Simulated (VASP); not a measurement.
Crystal: BeH2.

```
Be H
1.0
    -1.60589    1.60589    3.35933
     1.60589   -1.60589    3.35933
     1.60589    1.60589   -3.35933
Be H
2 4
Direct
  0.75000 0.25000 0.50000
  0.00000 0.00000 0.00000
  0.52210 0.02210 0.50000
  0.77210 0.77210 0.00000
  0.22790 0.22790 0.00000
  0.97790 0.47790 0.50000
```

Base run:

| Property | Result |
| --- | --- |
| Program | VASP 6.6.1 |
| Functional | r2SCAN |
| Potentials or basis | VASP PAW PBE potentials, release 64 (Be, H) |
| Cutoff | 660 eV |
| k mesh | 12 × 12 × 12 |
| Occupations | gaussian, width 0.01 eV |
| Spin | no spin polarisation |

Its results: band gap on the k mesh 2.74 eV (least direct gap 2.76 eV); pressure 0.4 GPa; largest force 0.007 eV/Å.

The run is repeated on the same cell with these changes: functional from r2SCAN to PBE; cutoff from 660 eV to 600 eV. What comes out?

Band gap on the k mesh 2.19 eV (least direct gap 2.22 eV); pressure 0.9 GPa; largest force 0.096 eV/Å.

Caveats: the PAW data sets were made with another functional, which shifts forces and pressure a little (at least some runs).

A k mesh can miss the band edges.

Wall time of the runs with 6 atoms in the input: PBE single point, 58 s; r2SCAN single point, 8.2 min. They ran on one MPI rank of Intel Xeon 8481C. Launch command: `mpirun -np 1 vasp_std > vasp.out`. This isn't a like-for-like benchmark. The hosts were shared with other jobs, which can slow a run.
